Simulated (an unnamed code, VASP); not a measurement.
## Ge2Sb2Te5 in VASP and in the unnamed code

```
Ge Sb Te
1.0
     4.19654    0.00000    0.00000
    -2.09827    3.63431    0.00000
     0.00000    0.00000   16.68878
Ge Sb Te
2 2 5
Direct
  0.33333 0.66667 0.89943
  0.66667 0.33333 0.10057
  0.00000 0.00000 0.68189
  0.00000 0.00000 0.31811
  0.00000 0.00000 0.00000
  0.66667 0.33333 0.80099
  0.33333 0.66667 0.19901
  0.33333 0.66667 0.57911
  0.66667 0.33333 0.42089
```

Alike in both runs: functional LDA; k mesh 9 × 9 × 2; occupations gaussian, width 0.01 eV; no spin polarisation.

The unnamed code relaxed the structure, and its values are those at the end. VASP's run is a single point on that final structure, the one shown.

|  | VASP | unnamed code |
| --- | --- | --- |
| version | VASP 6.6.1 | unnamed code |
| potentials or method | VASP PAW LDA potentials, release 64 (Ge_d, Sb, Te), cutoff 500 eV | scalar-relativistic, plane waves, PAW |
| valence electrons in the cell | 68 | 138 |

VASP gave:

```
gap on the k mesh at the Fermi level (eV) : 0.04
least direct gap on the mesh (eV)         : 0.04
pressure (GPa)                            : 0.1
rms of the force components (eV/Å)        : 0.018
```

Problem. What did the unnamed code give for the same quantities?

Solution. gap on the k mesh at the Fermi level (eV): 0.07; least direct gap on the mesh (eV): 0.07; pressure (GPa): 0.0; rms of the force components (eV/Å): 0.001.

LDA's correlation is that of Perdew and Zunger in VASP and of Perdew and Wang (1992) in the unnamed code. VASP's potentials hold 68 valence electrons a cell and the unnamed code's 138, so a difference there can come from the potentials and not from the codes.

Neither program's run includes spin-orbit coupling.

How long it took:

|  | VASP | unnamed code |
| --- | --- | --- |
| wall time | not given | 48 s |
| run on | 1 core | 4 threads |
| processor | Intel Xeon Platinum 8259CL (Skylake/Cascade Lake) | Intel Xeon Platinum 8488C (Sapphire Rapids) |
| launch command | `mpirun -np 1 vasp_std > vasp.out` | `dft run input.yaml --threads 4 --pin off --max-ram 10240MiB --backend cpu --events-out ev --progress --plain --runs-dir out` |

Each time is that of a single run on a host shared with other jobs, which can slow it. The unnamed code's time covers its whole relaxation, of 7 steps. The unnamed code was a development build.
